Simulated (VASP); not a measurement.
# Sn2C in VASP: single point with PBE

Aim: the single point of Sn2C with PBE.

Everything below comes from runs of VASP 6.6.1. Logs are shortened: lines on timing, memory, paths and dates and some standing lists are left out, and cuts for length are marked.

### 1 The cell of the first run

The cell holds a slab with vacuum, 3 atoms: a = 3.375 Å, b = 3.375 Å, c = 13.767 Å, α = 90.00°, β = 90.00°, γ = 120.00°.

The cell was generated, and may not be a known phase.

### 2 Single point, PBE

Contents of INCAR:

```
SYSTEM = Sn2C
PREC = Accurate
ENCUT = 600
EDIFF = 1E-6
ISMEAR = 0
SIGMA = 0.2
LREAL = .FALSE.
LASPH = .TRUE.
NELM = 120
ALGO = Normal
ISIF = 2
LWAVE = .FALSE.
LCHARG = .FALSE.
GGA = PE
NBANDS = 23
GGA_COMPAT = .FALSE.
```

Contents of KPOINTS:

```
regular mesh
0
G
  8 8 2
  0 0 0
```

Contents of POSCAR:

```
Sn2C
1.0
    3.3748736696     -0.0000000035      0.0000000000
   -1.6874368317      2.9227263342      0.0000000000
    0.0000000000      0.0000000000     13.7673421464
Sn C
2 1
Direct
    0.3333333333      0.6666666667      0.1059586807
    0.3333333333      0.6666666667      0.8940413193
    0.0000000000      0.0000000000      0.0000000000
```

Potentials or basis: VASP PAW PBE potentials, release 64 (Sn_d, C).

Started as:

```
cat potpaw_PBE.64/Sn_d/POTCAR potpaw_PBE.64/C/POTCAR > POTCAR
mpirun -np 1 vasp_std > vasp.out
```

OUTCAR:

```text
SYSTEM = Sn2C
   PREC = Accurate
   ENCUT = 600
   EDIFF = 1E-6
   ISMEAR = 0
   LREAL = .FALSE.
   LASPH = .TRUE.
   NELM = 120
   ISIF = 2
   GGA = PE

 ion  position               nearest neighbor table
   1  0.333  0.667  0.106-   3 2.43   3 2.43   3 2.43   2 2.92
   2  0.333  0.667  0.894-   3 2.43   3 2.43   3 2.43   1 2.92
   3  0.000  0.000  0.000-   1 2.43   2 2.43   1 2.43   2 2.43   1 2.43   2 2.43

  LATTYP: Found a hexagonal cell.
 ALAT       =     3.3748736696
 C/A-ratio  =     4.0793651835

  Lattice vectors:

 A1 = (   3.3748736696,  -0.0000000035,   0.0000000000)
 A2 = (  -1.6874368317,   2.9227263342,   0.0000000000)
 A3 = (   0.0000000000,   0.0000000000,  13.7673421464)

Analysis of symmetry for initial positions (statically):
=====================================================================
 Subroutine PRICEL returns:
 Original cell was already a primitive cell.

 Routine SETGRP: Setting up the symmetry group for a
 hexagonal supercell.

 Subroutine GETGRP returns: Found 12 space group operations
 (whereof 12 operations were pure point group operations)
 out of a pool of 24 trial point group operations.

The static configuration has the point symmetry D_3h.

Analysis of symmetry for dynamics (positions and initial velocities):
=====================================================================
 Subroutine PRICEL returns:
 Original cell was already a primitive cell.

 Routine SETGRP: Setting up the symmetry group for a
 hexagonal supercell.

 Subroutine GETGRP returns: Found 12 space group operations
 (whereof 12 operations were pure point group operations)
 out of a pool of 24 trial point group operations.

The dynamic configuration has the point symmetry D_3h.

 Subroutine INISYM returns: Found 12 space group operations
 (whereof 12 operations are pure point group operations),
 and found     1 'primitive' translations

----------------------------------------------------------------------------------------

                                     Primitive cell

  volume of cell :     135.7988

  direct lattice vectors                    reciprocal lattice vectors
     3.374873670 -0.000000003  0.000000000     0.296307388  0.171073150  0.000000000
    -1.687436832  2.922726334  0.000000000     0.000000000  0.342146300  0.000000000
     0.000000000  0.000000000 13.767342146     0.000000000  0.000000000  0.072635661

  length of vectors
     3.374873670  3.374873670 13.767342146     0.342146300  0.342146300  0.072635661

  position of ions in fractional coordinates (direct lattice)
     0.333333333  0.666666667  0.105958681
     0.333333333  0.666666667  0.894041319
     0.000000000  0.000000000  0.000000000

  ion indices of the primitive-cell ions
   primitive index   ion index
                 1           1
                 2           2
                 3           3

----------------------------------------------------------------------------------------

 KPOINTS: regular mesh

Automatic generation of k-mesh.
 Grid dimensions read from file:
 generate k-points for:    8    8    2

 Generating k-lattice:

  Cartesian coordinates                     Fractional coordinates (reciprocal lattice)
     0.037038423  0.021384144  0.000000000     0.125000000  0.000000000  0.000000000
     0.000000000  0.042768287  0.000000000     0.000000000  0.125000000  0.000000000
     0.000000000  0.000000000  0.036317831     0.000000000  0.000000000  0.500000000

  Length of vectors
     0.042768287  0.042768287  0.036317831

  Shift w.r.t. Gamma in fractional coordinates (k-lattice)
     0.000000000  0.000000000  0.000000000

 Subroutine IBZKPT returns following result:
 ===========================================

 Found     20 irreducible k-points:

 Following reciprocal coordinates:
            Coordinates               Weight
  0.000000  0.000000  0.000000      1.000000
  0.125000  0.000000  0.000000      6.000000
  0.250000  0.000000  0.000000      6.000000
  0.375000 -0.000000  0.000000      6.000000
  0.500000  0.000000  0.000000      3.000000
  0.125000  0.125000  0.000000      6.000000
[... 12 lines left out ...]
  0.250000  0.250000  0.500000      6.000000
  0.375000  0.250000  0.500000      6.000000
   k-points           NKPTS =     20   k-points in BZ     NKDIM =     20   number of bands    NBANDS=     23
   number of dos      NEDOS =    301   number of ions     NIONS =      3
   total plane-waves  NPLWV =  87808
   dimension x,y,z NGX =    28 NGY =   28 NGZ =  112
   dimension x,y,z NGXF=    56 NGYF=   56 NGZF=  224
   ions per type =               2   1
   NGX,Y,Z   is equivalent  to a cutoff of  13.79, 13.79, 13.52 a.u.
   NGXF,Y,Z  is equivalent  to a cutoff of  27.59, 27.59, 27.05 a.u.
 SYSTEM =  Sn2C
   PREC   = accura    normal or accurate (medium, high low for compatibility)
   ISTART =      0    job   : 0-new  1-cont  2-samecut
   ICHARG =      2    charge: 1-file 2-atom 10-const
   ISPIN  =      1    spin polarized calculation?
   LNONCOLLINEAR =      F non collinear calculations
   LSORBIT =      F    spin-orbit coupling
   LASPH  =      T    aspherical Exc in radial PAW
   ENCUT  =  600.0 eV  44.10 Ry    6.64 a.u.   6.74  6.74 27.50*2*pi/ulx,y,z
   NELM   =    120;   NELMIN=  2; NELMDL= -5     # of ELM steps
   EDIFF  = 0.1E-05   stopping-criterion for ELM
   LREAL  =      F    real-space projection
   EDIFFG = 0.1E-04   stopping-criterion for IOM
   NSW    =      0    number of steps for IOM
   IBRION =     -1    ionic relax: 0-MD 1-quasi-New 2-CG
   NFREE  =      0    steps in history (QN), initial steepest desc. (CG)
   ISIF   =      2    stress and relaxation
   ISYM   =      2    0-nonsym 1-usesym 2-fastsym
   POTIM  = 0.5000    time-step for ionic-motion
   TEBEG  =    0.0;   TEEND  =   0.0 temperature during run
   PSTRESS=    0.0 pullay stress
   NELECT =      32.0000    total number of electrons
   NUPDOWN=      -1.0000    fix difference up-down
   EMIN   =  10.00;   EMAX   =-10.00  energy-range for DOS
   EFERMI =   0.00;   METHOD = LEGACY
   ISMEAR =     0;   SIGMA  =   0.20  broadening in eV -4-tet -1-fermi 0-gaus
   EFERMI_NEDOS =   21; number of points for ismear=-14 and -15
   IALGO  =     38    algorithm
   IMIX   =      4    mixing-type and parameters
     AMIX     =   0.40;   BMIX     =  1.00
     AMIX_MAG =   1.60;   BMIX_MAG =  1.00
  volume/ion in A,a.u.               =      45.27       305.47
  Fermi-wavevector in a.u.,A,eV,Ry     =   1.011175  1.910843 13.911609  1.022474
  Thomas-Fermi vector in A             =   2.144208
   LORBIT       =      0    0 simple, 1 ext, 2 COOP (PROOUT), +10 PAW based schemes
   GGA     = PE    functional components
   LHFCALC =     F    Hartree Fock is set to
   AEXX    =    0.0000 exact exchange contribution
   IVDW    =     0    specifies the selected vdW correction
   LEPSILON=     F    determine dielectric tensor
   LRPA    =     F    only Hartree local field effects (RPA)
 non-spin polarized calculation
 Gauss-broadening in eV      SIGMA  =   0.20
  energy-cutoff  :      600.00
  volume of cell :      135.80
 maximum number of plane-waves:      4579
 NGX is ok and might be reduce to    28

 number of electron      32.0000006 magnetization

 Free energy of the ion-electron system (eV)
  ---------------------------------------------------
  ext. energy  EPLUGINS =         0.00000000
  ---------------------------------------------------
  free energy    TOTEN  =       -13.98161359 eV

  energy without entropy =      -13.95906342  energy(sigma->0) =      -13.97033851

 E-fermi :   0.7947     XC(G=0):  -5.6142

 val. band max:        0.7677947243   @ k =   0.3750   0.2500   0.0000
 cond. band min:       0.9814251427   @ k =   0.0000   0.0000   0.0000
 fundamental gap:      0.2136304184
 Fermi energy:         0.7946816722

 k-point     1 :       0.0000    0.0000    0.0000
  band No.  band energies     occupation
      1     -20.3455      2.00000
      2     -20.2631      2.00000
      3     -20.2631      2.00000
      4     -20.2427      2.00000
      5     -20.2427      2.00000
      6     -20.1649      2.00000
[... 15 lines left out ...]
     22       7.6306      0.00000
     23       8.1096      0.00000

 k-point     2 :       0.1250    0.0000    0.0000
  band No.  band energies     occupation
      1     -20.3356      2.00000
      2     -20.2678      2.00000
      3     -20.2472      2.00000
      4     -20.2420      2.00000
      5     -20.2224      2.00000
      6     -20.1815      2.00000
[... 15 lines left out ...]
     22       7.7783      0.00000
     23       7.8744      0.00000

 k-point     3 :       0.2500    0.0000    0.0000
  band No.  band energies     occupation
      1     -20.3260      2.00000
      2     -20.2685      2.00000
      3     -20.2618      2.00000
      4     -20.2176      2.00000
      5     -20.1951      2.00000
      6     -20.1728      2.00000
[... 15 lines left out ...]
     22       6.7318      0.00000
     23       8.1557      0.00000

 k-point     4 :       0.3750   -0.0000    0.0000
  band No.  band energies     occupation
      1     -20.3389      2.00000
      2     -20.2790      2.00000
      3     -20.2698      2.00000
      4     -20.2303      2.00000
      5     -20.1891      2.00000
      6     -20.1327      2.00000
[... 15 lines left out ...]
     22       6.9349      0.00000
     23       8.1301      0.00000

 k-point     5 :       0.5000    0.0000    0.0000
  band No.  band energies     occupation
      1     -20.3477      2.00000
      2     -20.2867      2.00000
      3     -20.2794      2.00000
      4     -20.2228      2.00000
      5     -20.1919      2.00000
      6     -20.1330      2.00000
[... 330 lines left out ...]
 k-point    18 :       0.3750    0.1250    0.5000
  band No.  band energies     occupation
      1     -20.3262      2.00000
      2     -20.2733      2.00000
      3     -20.2639      2.00000
      4     -20.2271      2.00000
      5     -20.1985      2.00000
      6     -20.1289      2.00000
[... 15 lines left out ...]
     22       6.5808      0.00000
     23       8.2751      0.00000

 k-point    19 :       0.2500    0.2500    0.5000
  band No.  band energies     occupation
      1     -20.2895      2.00000
      2     -20.2766      2.00000
      3     -20.2333      2.00000
      4     -20.2297      2.00000
      5     -20.2063      2.00000
      6     -20.1527      2.00000
[... 15 lines left out ...]
     22       7.1053      0.00000
     23       8.1701      0.00000

 k-point    20 :       0.3750    0.2500    0.5000
  band No.  band energies     occupation
      1     -20.2911      2.00000
      2     -20.2654      2.00000
      3     -20.2297      2.00000
      4     -20.2151      2.00000
      5     -20.2040      2.00000
      6     -20.1600      2.00000
[... 15 lines left out ...]
     22       7.1565      0.00000
     23       9.1533      0.00000

------------------------ aborting loop because EDIFF is reached ----------------------------------------

  FORCE on cell =-STRESS in cart. coord.  units (eV):
  Direction    XX          YY          ZZ          XY          YZ          ZX
  --------------------------------------------------------------------------------------
  -------------------------------------------------------------------------------------
  Total        0.3072330      0.3072330      0.2243531      0.0000000      0.0000000      0.0000000
  in kB        3.6247881      3.6247881      2.6469567      0.0000000      0.0000000      0.0000000
  external PRESSURE =       3.2988443 kB  Pullay stress =       0.0000000 kB

 VOLUME and BASIS-vectors are now :
 -----------------------------------------------------------------------------
  energy-cutoff  :      600.00
  volume of cell :      135.80
      direct lattice vectors                 reciprocal lattice vectors
     3.374873670 -0.000000003  0.000000000     0.296307388  0.171073150  0.000000000
    -1.687436832  2.922726334  0.000000000     0.000000000  0.342146300  0.000000000
     0.000000000  0.000000000 13.767342146     0.000000000  0.000000000  0.072635661

 POSITION                                       TOTAL-FORCE (eV/Angst)
 -----------------------------------------------------------------------------------
      0.00000      1.94848      1.45877         0.000000      0.000000      0.083376
      0.00000      1.94848     12.30857        -0.000000     -0.000000     -0.083376
      0.00000      0.00000      0.00000         0.000000      0.000000      0.000000
 -----------------------------------------------------------------------------------
    total drift:                                0.000000     -0.000000     -0.000000

  FREE ENERGIE OF THE ION-ELECTRON SYSTEM (eV)
  ---------------------------------------------------
  free  energy   TOTEN  =       -13.9816135905 eV

  energy  without entropy=      -13.9590634223  energy(sigma->0) =      -13.97033851
```

It took 82 s on 1 thread of Intel Xeon (Emerald Rapids), shared host; peak memory 0.3 GiB.

What came out:

| Property | Result |
| --- | --- |
| Free energy | -13.9816 eV |
| Largest force | 0.083 eV/Å |
| Band gap on the k mesh | zero (bands 16 and 17 overlap by 0.21 eV) |

Forces on the atoms (eV/Å):
```
Sn   0.000  0.000  0.083
Sn   0.000  0.000 -0.083
C    0.000  0.000  0.000
```

Levels at points of the mesh, in eV from the Fermi level:
```tsv
k point	band 12	band 13	band 14	band 15	band 16	band 17	band 18	band 19	band 20	band 21
(0.00, 0.00, 0.00)	-8.65	-4.87	-0.74	0.19	0.19	2.15	4.10	4.48	6.59	6.84
(0.50, 0.00, 0.00)	-7.49	-4.86	-3.48	-1.38	-1.19	0.40	2.64	4.22	4.69	5.19
(0.00, 0.00, 0.50)	-8.65	-4.87	-0.74	0.19	0.19	2.18	3.90	4.79	6.01	6.84
(0.50, 0.00, 0.50)	-7.49	-4.86	-3.48	-1.38	-1.19	0.40	2.64	4.22	4.69	5.19
```

Caveat: there is no dipole correction, which matters where the two faces differ; spin-orbit coupling is left out, which moves the levels of the heavy elements.

The gap in the log of VASP goes by the Fermi energy; the results here count the filled bands.